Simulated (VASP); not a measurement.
# AlCo (P1) in VASP: relaxation of cell and atoms with PBE

Aim: the relaxation of cell and atoms of AlCo with PBE.

Everything below comes from runs of VASP 6.6.1. Logs are shortened: lines on timing, memory, paths and dates and some standing lists are left out, and cuts for length are marked.

## (1) The cell of the first run

The typed cell holds 8 atoms: a = 2.841 Å, b = 5.665 Å, c = 5.650 Å, α = 89.44°, β = 91.72°, γ = 89.20°.

## (2) Relaxation of cell and atoms, PBE

Input file INCAR:

```
SYSTEM = AlCo
ALGO = Fast
EDIFF = 1E-7
EDIFFG = -0.015
ENCUT = 600
GGA = PE
IBRION = 2
ISIF = 3
ISMEAR = 0
LASPH = .TRUE.
LCHARG = .FALSE.
LREAL = .FALSE.
LWAVE = .FALSE.
NELM = 60
NSW = 100
PREC = Accurate
SIGMA = 0.1
```

Input file KPOINTS:

```
k-points
0
G
  8 4 4
  0 0 0
```

Input file POSCAR:

```
AlCo
1.0
    2.8409009855      0.0199648579     -0.0426787123
    0.0399297157      5.6647977645      0.0280166133
   -0.0853574246      0.0280166133      5.6488501773
Al Co
4 4
Direct
    0.5151551733      0.2514729471      0.2438002211
    0.4996924411      0.2408975622      0.7458309721
    0.4956575932      0.7575098919      0.2495442696
    0.5043384503      0.7396280004      0.7446600824
   -0.0371045522      0.5000505174      0.4926510591
    0.9852769257      0.5180025819      0.9986640687
    0.0018110593      0.9956082684      0.5080186444
    0.0351729093     -0.0031697693      0.0168306826
```

Potentials or basis: VASP PAW PBE potentials, release 64 (Al, Co).

Started as:

```bash
$ cat potpaw_PBE.64/Al/POTCAR potpaw_PBE.64/Co/POTCAR > POTCAR
$ mpirun -np 1 vasp_std > vasp.out
```

OUTCAR:

```text
SYSTEM = AlCo
   EDIFF = 1E-7
   EDIFFG = -0.015
   ENCUT = 600
   GGA = PE
   IBRION = 2
   ISIF = 3
   ISMEAR = 0
   LASPH = .TRUE.
   LREAL = .FALSE.
   NELM = 60
   NSW = 100
   PREC = Accurate

 ion  position               nearest neighbor table
   1  0.515  0.251  0.244-   5 2.36   8 2.36   8 2.45   7 2.45   6 2.47   6 2.50   5 2.56   7 2.57
                             3 2.80   2 2.81   2 2.84   3 2.87
   2  0.500  0.241  0.746-   7 2.39   7 2.42   5 2.46   8 2.48   5 2.51   8 2.52   6 2.53   6 2.60
                             1 2.81   4 2.83   1 2.84   4 2.84
   3  0.496  0.758  0.250-   8 2.26   5 2.36   6 2.43   6 2.43   7 2.45   7 2.46   8 2.46   5 2.54
                             4 2.80   1 2.80   4 2.86   1 2.87
   4  0.504  0.740  0.745-   6 2.30   5 2.38   7 2.39   6 2.44   7 2.45   5 2.49   8 2.53   8 2.59
                             3 2.80   2 2.83   2 2.84   3 2.86
   5  0.963  0.500  0.493-   1 2.36   3 2.36   4 2.38   2 2.46   4 2.49   2 2.51   3 2.54   1 2.56
                             6 2.79   7 2.81   7 2.86   6 2.86
   6  0.985  0.518  0.999-   4 2.30   3 2.43   3 2.43   4 2.44   1 2.47   1 2.50   2 2.53   2 2.60
                             8 2.72   5 2.79   5 2.86   8 2.95
   7  0.002  0.996  0.508-   2 2.39   4 2.39   2 2.42   3 2.45   1 2.45   4 2.45   3 2.46   1 2.57
                             8 2.78   5 2.81   5 2.86   8 2.87
   8  0.035  0.997  0.017-   3 2.26   1 2.36   1 2.45   3 2.46   2 2.48   2 2.52   4 2.53   4 2.59
                             6 2.72   7 2.78   7 2.87   6 2.95

  LATTYP: Found a triclinic cell.
 ALAT       =     2.8412916917
 B/A-ratio  =     2.2430159470
 C/A-ratio  =     1.9883789214
 COS(alpha) =     0.0047064675
 COS(beta)  =     0.0300907344
 COS(gamma) =     0.4582725793

  Lattice vectors:

 A1 = (  -2.8409009855,  -0.0199648579,   0.0426787123)
 A2 = (  -2.8808307012,  -5.6847626224,   0.0146620990)
 A3 = (  -0.0853574246,   0.0280166133,   5.6488501773)

Analysis of symmetry for initial positions (statically):
=====================================================================
 Subroutine PRICEL returns:
 Original cell was already a primitive cell.

 Routine SETGRP: Setting up the symmetry group for a
 triclinic supercell.

 Subroutine GETGRP returns: Found  1 space group operations
 (whereof  1 operations were pure point group operations)
 out of a pool of  2 trial point group operations.

The static configuration has the point symmetry C_1 .

Analysis of symmetry for dynamics (positions and initial velocities):
=====================================================================
 Subroutine PRICEL returns:
 Original cell was already a primitive cell.

 Routine SETGRP: Setting up the symmetry group for a
 triclinic supercell.

 Subroutine GETGRP returns: Found  1 space group operations
[... 143 lines left out ...]
   IVDW    =     0    specifies the selected vdW correction
   LEPSILON=     F    determine dielectric tensor
   LRPA    =     F    only Hartree local field effects (RPA)
 conjugate gradient relaxation of ions
 non-spin polarized calculation
 RMM-DIIS sequential band-by-band and
 Gauss-broadening in eV      SIGMA  =   0.10
  energy-cutoff  :      600.00
  volume of cell :       90.88
 maximum number of plane-waves:      3056
   NGX = 11   NGY = 23   NGZ = 23

--------------------------------------- Ionic step        1  -------------------------------------------

 number of electron      48.0000002 magnetization

 Free energy of the ion-electron system (eV)
  ---------------------------------------------------
  ext. energy  EPLUGINS =         0.00000000
  ---------------------------------------------------
  free energy    TOTEN  =       -47.52871309 eV

  energy without entropy =      -47.50712203  energy(sigma->0) =      -47.51791756

------------------------ aborting loop because EDIFF is reached ----------------------------------------

  FORCE on cell =-STRESS in cart. coord.  units (eV):
  Direction    XX          YY          ZZ          XY          YZ          ZX
  --------------------------------------------------------------------------------------
  -------------------------------------------------------------------------------------
  Total        2.6985478      3.3584186      3.4413857     -1.5021904     -0.9768071      2.9172551
  in kB       47.5741857     59.2074114     60.6700845    -26.4829425    -17.2206700     51.4298978
  external PRESSURE =      55.8172272 kB  Pullay stress =       0.0000000 kB
[... 107 lines left out ...]
  FREE ENERGIE OF THE ION-ELECTRON SYSTEM (eV)
  ---------------------------------------------------
  free  energy   TOTEN  =       -47.8244932088 eV

  energy  without entropy=      -47.8018566976  energy(sigma->0) =      -47.81317495

[... ionic steps 4 to 8 ...]

--------------------------------------- Ionic step        9  -------------------------------------------

 number of electron      47.9999984 magnetization

------------------------ aborting loop because EDIFF is reached ----------------------------------------
[... 79 lines left out ...]
--------------------------------------- Ionic step       11  -------------------------------------------

 number of electron      47.9999984 magnetization

 Free energy of the ion-electron system (eV)
  ---------------------------------------------------
  ext. energy  EPLUGINS =         0.00000000
  ---------------------------------------------------
  free energy    TOTEN  =       -47.94010866 eV

  energy without entropy =      -47.92035963  energy(sigma->0) =      -47.93023415

 E-fermi :  10.5357     XC(G=0): -12.2542

 val. band max:       10.4825401560   @ k =   0.0000   0.0000   0.2500
 cond. band min:      10.5711843595   @ k =   0.5000  -0.2500   0.2500
 fundamental gap:      0.0886442035
 Fermi energy:        10.5357289483

 k-point     1 :       0.0000    0.0000    0.0000
  band No.  band energies     occupation
      1      -0.5150      2.00000
      2       3.7606      2.00000
      3       3.7607      2.00000
      4       3.9316      2.00000
      5       3.9316      2.00000
      6       5.3014      2.00000
[... 757 lines left out ...]
     28      11.4217      0.00000
     29      13.5191      0.00000

 [... further k-points ...]

------------------------ aborting loop because EDIFF is reached ----------------------------------------

  FORCE on cell =-STRESS in cart. coord.  units (eV):
  Direction    XX          YY          ZZ          XY          YZ          ZX
  --------------------------------------------------------------------------------------
  -------------------------------------------------------------------------------------
  Total       -0.0710878     -0.0658541     -0.0666090     -0.0007789      0.0098939     -0.0251521
  in kB       -1.2272124     -1.1368610     -1.1498931     -0.0134469      0.1708010     -0.4342099
  external PRESSURE =      -1.1713222 kB  Pullay stress =       0.0000000 kB
[... 23 lines left out ...]
  FREE ENERGIE OF THE ION-ELECTRON SYSTEM (eV)
  ---------------------------------------------------
  free  energy   TOTEN  =       -47.9401086650 eV

  energy  without entropy=      -47.9203596309  energy(sigma->0) =      -47.93023415

 reached required accuracy - stopping structural energy minimisation
```

OSZICAR:

```text
N       E                     dE             d eps       ncg     rms          rms(c)
DAV:   1     0.329292042903E+03    0.32929E+03   -0.21952E+04  3944   0.204E+03
[... 155 lines left out ...]
RMM:   2    -0.479401778621E+02   -0.22078E-04   -0.94831E-04  3944   0.309E-01    0.626E-02
RMM:   3    -0.479401227969E+02    0.55065E-04   -0.31595E-04  3944   0.233E-01    0.425E-02
RMM:   4    -0.479401109123E+02    0.11885E-04   -0.22006E-05  3946   0.528E-02    0.118E-02
RMM:   5    -0.479401088007E+02    0.21117E-05   -0.73110E-06  4093   0.234E-02    0.599E-03
RMM:   6    -0.479401086076E+02    0.19309E-06   -0.35980E-06  3937   0.200E-02    0.393E-03
RMM:   7    -0.479401086723E+02   -0.64732E-07   -0.17557E-06  4225   0.882E-03    0.246E-03
RMM:   8    -0.479401086650E+02    0.73073E-08   -0.16569E-07  2225   0.417E-03
  11 F= -.47940109E+02 E0= -.47930234E+02  d E =-.121409E-03
```

CONTCAR:

```text
AlCo
   1.00000000000000
     2.8522667885388322    0.0000072834839129    0.0005120792071029
     0.0000169550446957    5.7041979059222783   -0.0004409909403517
     0.0007462883885153   -0.0002643866690783    5.7042843139193558
  Al              Co
     4     4
Direct
     0.5000130678566995    0.2499124672705269    0.2497744070537986
     0.5000892390026590    0.2500434186038291    0.7501600002516732
     0.5001044650181339    0.7500281124023856    0.2501902174805774
     0.4999198664794910    0.7499418637304569    0.7497700471646737
     0.0001440166849435    0.4999182401188970    0.4999834769664507
     0.9999838800234180    0.5002109250145086    0.0001360623012834
     0.9999257566596236    0.0001675337361129    0.5000136980144305
     0.9998197082750386    0.9997774391232757    0.9999720907671268

  0.00000000E+00  0.00000000E+00  0.00000000E+00
  0.00000000E+00  0.00000000E+00  0.00000000E+00
  0.00000000E+00  0.00000000E+00  0.00000000E+00
  0.00000000E+00  0.00000000E+00  0.00000000E+00
  0.00000000E+00  0.00000000E+00  0.00000000E+00
  0.00000000E+00  0.00000000E+00  0.00000000E+00
  0.00000000E+00  0.00000000E+00  0.00000000E+00
  0.00000000E+00  0.00000000E+00  0.00000000E+00
```

Wall time 36 min (1 thread of Intel Xeon Platinum 8375C at 2.90GHz (Ice Lake), shared host); peak memory 0.35 GiB.

Results:

```
Free energy                           : -47.9401 eV
Relaxed volume                        : 11.60 Å³/atom
Relaxed cell                          : a = 2.852 Å, b = 5.704 Å, c = 5.704 Å, α = 90.01°, β = 89.98°, γ = 90.00°
Space group after relaxing (to 0.1 Å) : Pm-3m (No. 221)
Energy gained by relaxing             : 51.4 meV/atom
Ionic steps                           : 11
Pressure after relaxing               : -0.1 GPa
Largest force after relaxing          : 0.011 eV/Å
Band gap on the k mesh                : zero (bands 24 and 25 overlap by 0.35 eV)
```

Forces in eV/Å, atoms in the order of the input:
```
Al  -0.001  0.004  0.008
Al  -0.003  0.000 -0.004
Al  -0.003  0.000 -0.006
Al   0.001  0.002  0.009
Co  -0.003 -0.002  0.000
Co   0.001 -0.009 -0.007
Co   0.002 -0.004  0.000
Co   0.005  0.008 -0.001
```

The path:
```
step  energy change (eV)  largest force (eV/Å)  pressure (GPa)  volume (Å³)
   1              0.0000                1.8409            5.58        90.88
   2             -0.2882                0.4948           -5.67        96.15
   3             -0.2958                0.5775           -4.27        95.35
   4             -0.3902                0.2652            0.71        92.44
   5             -0.3906                0.2491            1.01        92.28
   6             -0.4085                0.1177            0.17        92.67
   7             -0.4095                0.1185           -0.05        92.78
   8             -0.4110                0.0502            0.00        92.75
   9             -0.4113                0.0249            0.06        92.73
  10             -0.4114                0.0151           -0.07        92.79
  11             -0.4114                0.0115           -0.12        92.81
```

Final structure:
```
CELL_PARAMETERS angstrom
2.85227 0.00001 0.00051
0.00002 5.70420 -0.00044
0.00075 -0.00026 5.70428
ATOMIC_POSITIONS crystal
Al 0.50001 0.24991 0.24977
Al 0.50009 0.25004 0.75016
Al 0.50010 0.75003 0.25019
Al 0.49992 0.74994 0.74977
Co 0.00014 0.49992 0.49998
Co 0.99998 0.50021 0.00014
Co 0.99993 0.00017 0.50001
Co 0.99982 0.99978 0.99997
```

Caveat: the run has no spin polarisation. Spin polarisation is off, so any magnetic state and its effect on volume and gap are missing.

The gap in the log of VASP goes by the Fermi energy; the results here count the filled bands.